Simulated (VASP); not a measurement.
Crystal: Zr3N.

```xyz
4
Lattice="3.7919 0.0000 0.0000 0.0000 3.7919 0.0000 0.0000 0.0000 3.7919" Properties=species:S:1:pos:R:3 pbc="T T T"
Zr    0.0000    1.8960    1.8960
Zr    1.8960    0.0000    1.8960
Zr    1.8960    1.8960    0.0000
N     0.0000    0.0000    0.0000
```

```yaml
Program: VASP 6.6.1
Task: relaxation of cell and atoms
Functional: PBE
Potentials_or_basis: VASP PAW PBE potentials, release 64 (Zr_sv, N)
Cutoff: 600 eV
k_mesh: 4 × 4 × 4
Occupations: gaussian, width 0.1 eV
Spin: no spin polarisation
```

At the start: pressure 36.4 GPa; volume 13.63 Å³/atom.

Where does the relaxation end?

Over 3 steps the energy falls by 330.1 meV/atom and the volume is 17.28 Å³/atom (+26.8 %); space group Pm-3m (No. 221, to 0.1 Å) before and after.

Step by step:
```
step  energy change (eV)  largest force (eV/Å)  pressure (GPa)  volume (Å³)
   1              0.0000                0.0000           36.39        54.52
   2             -0.7380                0.0000          -11.93        82.78
   3             -1.3202                0.0000            0.18        69.11
```

Final structure:
```
CELL_PARAMETERS angstrom
4.10374 0.00000 0.00000
0.00000 4.10374 0.00000
0.00000 0.00000 4.10374
ATOMIC_POSITIONS crystal
Zr 0.00000 0.50000 0.50000
Zr 0.50000 0.00000 0.50000
Zr 0.50000 0.50000 0.00000
N 0.00000 0.00000 0.00000
```

Caveat: the k points lie up to 0.38 Å⁻¹ apart in the final cell, too coarse for converged energies and pressures of a metal; the volume moved by over 15 % at a fixed basis, so the end points are rough.

Time and hardware: the PBE cell relaxation behind this (4 atoms in its input) took 27 s (wall time) on one MPI rank of Intel Xeon 6975P-C (Granite Rapids). Launch command: `mpirun -np 1 vasp_std > vasp.out`. The host was shared with other jobs, which can slow a run.
